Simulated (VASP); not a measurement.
Crystal: InB2.

```xyz
3
Lattice="1.7052 0.9845 4.3732 -1.7052 0.9845 4.3732 0.0000 -1.9690 4.3732" Properties=species:S:1:pos:R:3 pbc="T T T"
In    0.0000    0.0000    0.0000
B     0.0000    0.0000    5.4586
B     0.0000    0.0000    7.6610
```

The cell was generated, and may not be a known phase.

```yaml
Program: VASP 6.6.1
Task: relaxation of cell and atoms
Functional: PBE
Potentials_or_basis: VASP PAW PBE potentials, release 64 (In_d, B)
Cutoff: 600 eV
k_mesh: 6 × 6 × 6
Occupations: gaussian, width 0.1 eV
Spin: no spin polarisation
```

At the start: pressure 9.5 GPa; volume 14.68 Å³/atom.

Task: How do energy, volume and symmetry change on relaxing?

Result: Over 32 steps the energy falls by 688.1 meV/atom and the volume is 14.25 Å³/atom (-2.9 %); space group R-3m (No. 166, to 0.1 Å) before and after.

The path:
```csv
step,energy change (eV),largest force (eV/Å),pressure (GPa),volume (Å³)
1,0.0000,3.0499,9.51,44.05
2,-1.5734,2.2020,-6.95,49.41
3,-1.6352,1.9416,-5.97,52.41
4,-1.7396,1.1096,-7.60,50.73
5,-1.7585,0.4478,-7.45,51.23
6,-1.6119,4.6417,3.91,46.10
7,-1.8258,0.8853,-4.08,49.24
8,-1.9028,0.0076,0.17,45.47
9,-1.9031,0.0361,-0.11,45.66
10,-1.9097,0.2216,0.38,45.31
11,-1.9253,0.8108,2.00,44.24
12,-1.9104,2.3673,6.54,42.04
13,-1.9265,1.2371,3.20,43.66
14,-1.9274,1.5499,3.96,43.21
15,-1.9278,1.5562,3.99,43.19
16,-1.9292,1.5741,4.05,43.15
17,-1.9320,1.6092,4.16,43.05
18,-1.9373,1.6788,4.44,42.86
19,-1.9450,1.8201,5.02,42.48
20,-1.9420,2.1215,6.40,41.70
21,-1.9464,1.9828,5.72,42.08
22,-1.9571,1.8675,5.56,42.04
23,-1.9839,1.5602,5.09,41.90
24,-2.0202,1.1705,4.32,41.62
25,-2.0252,0.2546,3.93,41.00
26,-2.0345,0.6512,4.06,41.25
27,-2.0443,0.5225,3.43,41.48
28,-2.0611,0.1641,1.67,42.16
29,-2.0629,0.0142,0.90,42.46
30,-2.0629,0.0026,0.83,42.48
31,-2.0634,0.0102,0.69,42.55
32,-2.0644,0.0319,0.25,42.76
```

Final structure:
```
In B
1.0
     1.93639    1.11797    3.29220
    -1.93639    1.11797    3.29220
     0.00000   -2.23595    3.29220
In B
1 2
Direct
  0.00000 0.00000 0.00000
  0.41872 0.41872 0.41872
  0.58128 0.58128 0.58128
```

Caveat: the k points lie up to 0.33 Å⁻¹ apart in the final cell, too coarse for converged energies and pressures of a metal; a cell axis changed by over 15 % at a fixed basis, so the end point is rough; an odd number of electrons without spin polarisation forces a metal; a magnetic or distorted state may lie lower.

Timing: the PBE cell relaxation behind this (3 atoms in its input) took 26 min (wall time) on one MPI rank of Intel Xeon 8259CL. The command was `mpirun -np 1 vasp_std > vasp.out`. The host was shared with other jobs, which can slow a run.
